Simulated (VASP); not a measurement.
A run of VASP 6.6.1 is set up as follows.

The input INCAR:

```
SYSTEM = Ta2Al5
ALGO = Fast ; EDIFF = 1E-6
EDIFFG = -0.08 ; ENCUT = 600
GGA = PE ; IBRION = 2
ISIF = 3 ; ISMEAR = 0
LASPH = .True. ; LCHARG = .False.
LREAL = .False. ; LWAVE = .False.
NELM = 60 ; NSW = 36
PREC = Accurate ; SIGMA = 0.2
```

The input KPOINTS:

```
k-points
0
Gamma
  5 5 3
  0 0 0
```

File POSCAR:

```
Ta2Al5
1.0
    4.3950000000     -1.9650000000      0.0000000000
    4.3950000000      1.9650000000      0.0000000000
   -0.8782156400      0.0000000000      6.1475879200
Ta Al
2 5
Direct
    0.4286000000      0.4286000000      0.2857000000
    0.5714000000      0.5714000000      0.7143000000
    0.8571000000      0.8571000000      0.5714000000
    0.7143000000      0.7143000000      0.1429000000
    0.1429000000      0.1429000000      0.4286000000
    0.2857000000      0.2857000000      0.8571000000
    0.0000000000      0.0000000000      0.0000000000
```

Potentials or basis: VASP PAW PBE potentials, release 64 (Ta_pv, Al).

Run with:

```bash
$ cat potpaw_PBE.64/Ta_pv/POTCAR potpaw_PBE.64/Al/POTCAR > POTCAR
$ mpirun -np 1 vasp_std > vasp.out
```

Estimate the relaxed cell.

a = 5.116 Å, b = 5.116 Å, c = 6.308 Å, α = 95.96°, β = 95.96°, γ = 44.01°.

Predict the band gap on the k mesh.

zero (an odd number of electrons rules out a gap without spin polarisation).

The path:
| step | energy change (eV) | largest force (eV/Å) | pressure (GPa) | volume (Å³) |
| --- | --- | --- | --- | --- |
| 1 | 0.0000 | 1.1507 | 11.42 | 106.18 |
| 2 | -0.3506 | 0.3030 | -9.15 | 123.49 |
| 3 | -0.5366 | 0.4508 | -2.85 | 116.60 |
| 4 | -0.6713 | 0.1943 | -0.50 | 114.31 |
| 5 | -0.6727 | 0.1953 | -0.20 | 114.07 |
| 6 | -0.6795 | 0.1245 | 0.13 | 113.70 |
| 7 | -0.6805 | 0.0824 | 0.35 | 113.48 |
| 8 | -0.6819 | 0.0579 | -0.23 | 113.99 |

Caveat: spin-orbit coupling is left out, which moves the levels of the heavy elements; the relaxation stopped at a loose force limit of 0.08 eV/Å, so its end isn't a converged minimum.

The PBE cell relaxation behind this (7 atoms in its input) took 13 min of wall time on one MPI rank of Intel Xeon Platinum 8259CL (Skylake/Cascade Lake). The host was shared with other jobs, which can slow a run.
